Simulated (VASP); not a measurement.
# Cs (Pm-3m) in VASP: single point with PBEsol

Aim: the single point of Cs with PBEsol.

Program: VASP 6.6.1. These are calculated values, not measurements. Logs are shortened: lines on timing, memory, paths and dates and some standing lists are left out, and cuts for length are marked.

## Step 1: The cell of the first run

It takes space group Pm-3m (No. 221, cubic). The conventional cell has a = 5.709 Å, b = 5.709 Å, c = 5.709 Å, α = 90.00°, β = 90.00°, γ = 90.00°.

This isn't the form of Cs at room conditions, which is bcc.

## Step 2: Single point, PBEsol

Contents of INCAR:

```
SYSTEM = Cs
  PREC = Accurate
  ENCUT = 500
  EDIFF = 1E-6
  ISMEAR = -1
  SIGMA = 0.15
  LREAL = .False.
  LASPH = .True.
  NELM = 120
  ALGO = Normal
  ISIF = 2
  LWAVE = .False.
  LCHARG = .False.
  GGA = PS
  NBANDS = 10
  GGA_COMPAT = .False.
```

Contents of KPOINTS:

```
regular mesh
0
Gamma
  4 4 4
  0 0 0
```

Contents of POSCAR:

```
Cs
1.0
    5.7086660000      0.0000000000      0.0000000000
    0.0000000000      5.7086660000      0.0000000000
    0.0000000000      0.0000000000      5.7086660000
Cs
1
Direct
    0.0000000000      0.0000000000      0.0000000000
```

Potentials or basis: VASP PAW PBE potentials, release 64 (Cs_sv).

Started as:

```bash
$ cat potpaw_PBE.64/Cs_sv/POTCAR > POTCAR
$ mpirun -np 1 vasp_std > vasp.out
```

OUTCAR:

```text
SYSTEM = Cs
   PREC = Accurate
   ENCUT = 500
   EDIFF = 1E-6
   ISMEAR = -1
   LREAL = .False.
   LASPH = .True.
   NELM = 120
   ISIF = 2
   GGA = PS

 ion  position               nearest neighbor table
   1  0.000  0.000  0.000-

  LATTYP: Found a simple cubic cell.
 ALAT       =     5.7086660000

  Lattice vectors:

 A1 = (   5.7086660000,   0.0000000000,   0.0000000000)
 A2 = (   0.0000000000,   5.7086660000,   0.0000000000)
 A3 = (   0.0000000000,   0.0000000000,   5.7086660000)

Analysis of symmetry for initial positions (statically):
=====================================================================
 Subroutine PRICEL returns:
 Original cell was already a primitive cell.

 Routine SETGRP: Setting up the symmetry group for a
 simple cubic supercell.

 Subroutine GETGRP returns: Found 48 space group operations
 (whereof 48 operations were pure point group operations)
 out of a pool of 48 trial point group operations.

The static configuration has the point symmetry O_h .

Analysis of symmetry for dynamics (positions and initial velocities):
=====================================================================
 Subroutine PRICEL returns:
 Original cell was already a primitive cell.

 Routine SETGRP: Setting up the symmetry group for a
 simple cubic supercell.

 Subroutine GETGRP returns: Found 48 space group operations
 (whereof 48 operations were pure point group operations)
 out of a pool of 48 trial point group operations.

The dynamic configuration has the point symmetry O_h .

 Subroutine INISYM returns: Found 48 space group operations
 (whereof 48 operations are pure point group operations),
 and found     1 'primitive' translations

----------------------------------------------------------------------------------------

                                     Primitive cell

  volume of cell :     186.0390

  direct lattice vectors                    reciprocal lattice vectors
     5.708666000  0.000000000  0.000000000     0.175172273  0.000000000  0.000000000
     0.000000000  5.708666000  0.000000000     0.000000000  0.175172273  0.000000000
     0.000000000  0.000000000  5.708666000     0.000000000  0.000000000  0.175172273

  length of vectors
     5.708666000  5.708666000  5.708666000     0.175172273  0.175172273  0.175172273

  position of ions in fractional coordinates (direct lattice)
     0.000000000  0.000000000  0.000000000

  ion indices of the primitive-cell ions
   primitive index   ion index
                 1           1

----------------------------------------------------------------------------------------

 KPOINTS: regular mesh

Automatic generation of k-mesh.
 Grid dimensions read from file:
 generate k-points for:    4    4    4

 Generating k-lattice:

  Cartesian coordinates                     Fractional coordinates (reciprocal lattice)
     0.043793068  0.000000000  0.000000000     0.250000000  0.000000000  0.000000000
     0.000000000  0.043793068  0.000000000     0.000000000  0.250000000  0.000000000
     0.000000000  0.000000000  0.043793068     0.000000000  0.000000000  0.250000000

  Length of vectors
     0.043793068  0.043793068  0.043793068

  Shift w.r.t. Gamma in fractional coordinates (k-lattice)
     0.000000000  0.000000000  0.000000000

 Subroutine IBZKPT returns following result:
 ===========================================

 Found     10 irreducible k-points:

 Following reciprocal coordinates:
            Coordinates               Weight
  0.000000  0.000000  0.000000      1.000000
  0.250000  0.000000  0.000000      6.000000
  0.500000  0.000000  0.000000      3.000000
  0.250000  0.250000  0.000000     12.000000
  0.500000  0.250000  0.000000     12.000000
  0.500000  0.500000  0.000000      3.000000
  0.250000  0.250000  0.250000      8.000000
  0.500000  0.250000  0.250000     12.000000
  0.500000  0.500000  0.250000      6.000000
  0.500000  0.500000  0.500000      1.000000
   k-points           NKPTS =     10   k-points in BZ     NKDIM =     10   number of bands    NBANDS=     10
   number of dos      NEDOS =    301   number of ions     NIONS =      1
   total plane-waves  NPLWV =  74088
   dimension x,y,z NGX =    42 NGY =   42 NGZ =   42
   dimension x,y,z NGXF=    84 NGYF=   84 NGZF=   84
   ions per type =               1
   NGX,Y,Z   is equivalent  to a cutoff of  12.23, 12.23, 12.23 a.u.
   NGXF,Y,Z  is equivalent  to a cutoff of  24.46, 24.46, 24.46 a.u.
 SYSTEM =  Cs
   PREC   = accura    normal or accurate (medium, high low for compatibility)
   ISTART =      0    job   : 0-new  1-cont  2-samecut
   ICHARG =      2    charge: 1-file 2-atom 10-const
   ISPIN  =      1    spin polarized calculation?
   LNONCOLLINEAR =      F non collinear calculations
   LSORBIT =      F    spin-orbit coupling
   LASPH  =      T    aspherical Exc in radial PAW
   ENCUT  =  500.0 eV  36.75 Ry    6.06 a.u.  10.41 10.41 10.41*2*pi/ulx,y,z
   NELM   =    120;   NELMIN=  2; NELMDL= -5     # of ELM steps
   EDIFF  = 0.1E-05   stopping-criterion for ELM
   LREAL  =      F    real-space projection
   EDIFFG = 0.1E-04   stopping-criterion for IOM
   NSW    =      0    number of steps for IOM
   IBRION =     -1    ionic relax: 0-MD 1-quasi-New 2-CG
   NFREE  =      0    steps in history (QN), initial steepest desc. (CG)
   ISIF   =      2    stress and relaxation
   ISYM   =      2    0-nonsym 1-usesym 2-fastsym
   POTIM  = 0.5000    time-step for ionic-motion
   TEBEG  =    0.0;   TEEND  =   0.0 temperature during run
   PSTRESS=    0.0 pullay stress
   NELECT =       9.0000    total number of electrons
   NUPDOWN=      -1.0000    fix difference up-down
   EMIN   =  10.00;   EMAX   =-10.00  energy-range for DOS
   EFERMI =   0.00;   METHOD = LEGACY
   ISMEAR =    -1;   SIGMA  =   0.15  broadening in eV -4-tet -1-fermi 0-gaus
   EFERMI_NEDOS =   21; number of points for ismear=-14 and -15
   IALGO  =     38    algorithm
   IMIX   =      4    mixing-type and parameters
     AMIX     =   0.40;   BMIX     =  1.00
     AMIX_MAG =   1.60;   BMIX_MAG =  1.00
  volume/ion in A,a.u.               =     186.04      1255.45
  Fermi-wavevector in a.u.,A,eV,Ry     =   0.596515  1.127249  4.841356  0.355830
  Thomas-Fermi vector in A             =   1.646889
   LORBIT       =      0    0 simple, 1 ext, 2 COOP (PROOUT), +10 PAW based schemes
   GGA     = PS    functional components
   LHFCALC =     F    Hartree Fock is set to
   AEXX    =    0.0000 exact exchange contribution
   IVDW    =     0    specifies the selected vdW correction
   LEPSILON=     F    determine dielectric tensor
   LRPA    =     F    only Hartree local field effects (RPA)
 non-spin polarized calculation
  energy-cutoff  :      500.00
  volume of cell :      186.04
 maximum number of plane-waves:      4748
 NGX is ok and might be reduce to    42
   NGX = 21   NGY = 21   NGZ = 21

 number of electron       9.0000003 magnetization

 Free energy of the ion-electron system (eV)
  ---------------------------------------------------
  ext. energy  EPLUGINS =         0.00000000
  ---------------------------------------------------
  free energy    TOTEN  =        -0.79564378 eV

  energy without entropy =       -0.70587089  energy(sigma->0) =       -0.75075734

 E-fermi :  -0.5165     XC(G=0):  -4.3591

 val. band max:       -0.7302474422   @ k =   0.5000   0.0000   0.0000
 cond. band min:      -0.3468253952   @ k =   0.5000   0.2500   0.0000
 fundamental gap:      0.3834220470
 Fermi energy:        -0.5164909554

 k-point     1 :       0.0000    0.0000    0.0000
  band No.  band energies     occupation
      1     -24.7747      2.00000
      2     -11.5195      2.00000
      3     -11.5195      2.00000
      4     -11.5195      2.00000
      5      -1.7503      1.99946
      6       0.8785      0.00018
      7       0.8785      0.00018
      8       2.9377      0.00000
      9       2.9377      0.00000
     10       2.9377      0.00000

 k-point     2 :       0.2500    0.0000    0.0000
  band No.  band energies     occupation
      1     -24.7742      2.00000
      2     -11.5408      2.00000
      3     -11.5177      2.00000
      4     -11.5177      2.00000
      5      -1.4114      1.99488
      6       0.6377      0.00091
      7       1.0139      0.00007
      8       2.2922      0.00000
      9       2.2922      0.00000
     10       2.6666      0.00000

 k-point     3 :       0.5000    0.0000    0.0000
  band No.  band energies     occupation
      1     -24.7737      2.00000
      2     -11.5619      2.00000
      3     -11.5160      2.00000
      4     -11.5160      2.00000
      5      -0.7302      1.61226
      6      -0.1770      0.18841
      7       1.1809      0.00002
      8       1.9891      0.00000
      9       1.9891      0.00000
     10       3.0386      0.00000

 k-point     4 :       0.2500    0.2500    0.0000
  band No.  band energies     occupation
      1     -24.7737      2.00000
      2     -11.5392      2.00000
      3     -11.5385      2.00000
      4     -11.5160      2.00000
      5      -1.0761      1.95317
      6       0.7765      0.00036
      7       0.8852      0.00017
      8       1.6654      0.00000
      9       2.3051      0.00000
     10       2.5347      0.00000

 k-point     5 :       0.5000    0.2500    0.0000
  band No.  band energies     occupation
      1     -24.7732      2.00000
      2     -11.5597      2.00000
      3     -11.5368      2.00000
      4     -11.5143      2.00000
      5      -0.3468      0.48791
      6      -0.0496      0.08520
      7       1.2544      0.00001
      8       1.3967      0.00001
      9       2.0987      0.00000
     10       2.5353      0.00000

 k-point     6 :       0.5000    0.5000    0.0000
  band No.  band energies     occupation
      1     -24.7727      2.00000
      2     -11.5575      2.00000
      3     -11.5575      2.00000
      4     -11.5127      2.00000
      5       0.1539      0.02266
      6       0.3494      0.00620
      7       0.9053      0.00015
      8       0.9053      0.00015
      9       2.2271      0.00000
     10       2.2271      0.00000

 k-point     7 :       0.2500    0.2500    0.2500
  band No.  band energies     occupation
      1     -24.7732      2.00000
      2     -11.5375      2.00000
      3     -11.5366      2.00000
      4     -11.5366      2.00000
      5      -0.7497      1.65128
      6       0.9881      0.00009
      7       0.9881      0.00009
      8       1.3606      0.00001
      9       1.9211      0.00000
     10       1.9211      0.00000

 k-point     8 :       0.5000    0.2500    0.2500
  band No.  band energies     occupation
      1     -24.7727      2.00000
      2     -11.5575      2.00000
      3     -11.5352      2.00000
      4     -11.5346      2.00000
      5       0.0365      0.04890
      6       0.1049      0.03126
      7       1.1674      0.00003
      8       1.4949      0.00000
      9       1.8113      0.00000
     10       2.0263      0.00000

 k-point     9 :       0.5000    0.5000    0.2500
  band No.  band energies     occupation
      1     -24.7722      2.00000
      2     -11.5553      2.00000
      3     -11.5553      2.00000
      4     -11.5330      2.00000
      5       0.3676      0.00550
      6       0.8051      0.00030
      7       0.8051      0.00030
      8       0.9106      0.00015
      9       2.1336      0.00000
     10       2.1336      0.00000

 k-point    10 :       0.5000    0.5000    0.5000
  band No.  band energies     occupation
      1     -24.7717      2.00000
      2     -11.5532      2.00000
      3     -11.5532      2.00000
      4     -11.5532      2.00000
      5       0.6998      0.00060
      6       0.6998      0.00060
      7       0.6998      0.00060
      8       2.0918      0.00000
      9       2.0918      0.00000
     10       2.0919      0.00000

------------------------ aborting loop because EDIFF is reached ----------------------------------------

  FORCE on cell =-STRESS in cart. coord.  units (eV):
  Direction    XX          YY          ZZ          XY          YZ          ZX
  --------------------------------------------------------------------------------------
  -------------------------------------------------------------------------------------
  Total       -0.3662304     -0.3662304     -0.3662304      0.0000000     -0.0000000      0.0000000
  in kB       -3.1539955     -3.1539955     -3.1539955      0.0000000     -0.0000000      0.0000000
  external PRESSURE =      -3.1539955 kB  Pullay stress =       0.0000000 kB

 VOLUME and BASIS-vectors are now :
 -----------------------------------------------------------------------------
  energy-cutoff  :      500.00
  volume of cell :      186.04
      direct lattice vectors                 reciprocal lattice vectors
     5.708666000  0.000000000  0.000000000     0.175172273  0.000000000  0.000000000
     0.000000000  5.708666000  0.000000000     0.000000000  0.175172273  0.000000000
     0.000000000  0.000000000  5.708666000     0.000000000  0.000000000  0.175172273

 POSITION                                       TOTAL-FORCE (eV/Angst)
 -----------------------------------------------------------------------------------
      0.00000      0.00000      0.00000         0.000000      0.000000      0.000000
 -----------------------------------------------------------------------------------
    total drift:                               -0.000000     -0.000000     -0.000000

  FREE ENERGIE OF THE ION-ELECTRON SYSTEM (eV)
  ---------------------------------------------------
  free  energy   TOTEN  =        -0.7956437841 eV

  energy  without entropy=       -0.7058708913  energy(sigma->0) =       -0.75075734
```

Run time: 9.6 s. Hardware: 1 thread of Intel Xeon Platinum 8559C (Emerald Rapids), shared host; peak memory 0.23 GiB.

Results:

- Free energy: -0.7956 eV
- Pressure: -0.3 GPa
- Band gap on the k mesh: zero (an odd number of electrons rules out a gap without spin polarisation)

Caveat: the PAW data sets were made with another functional, which shifts forces and pressure a little; spin-orbit coupling is left out, which moves the levels of the heavy elements.

The gap in the log of VASP goes by the Fermi energy; the results here count the filled bands.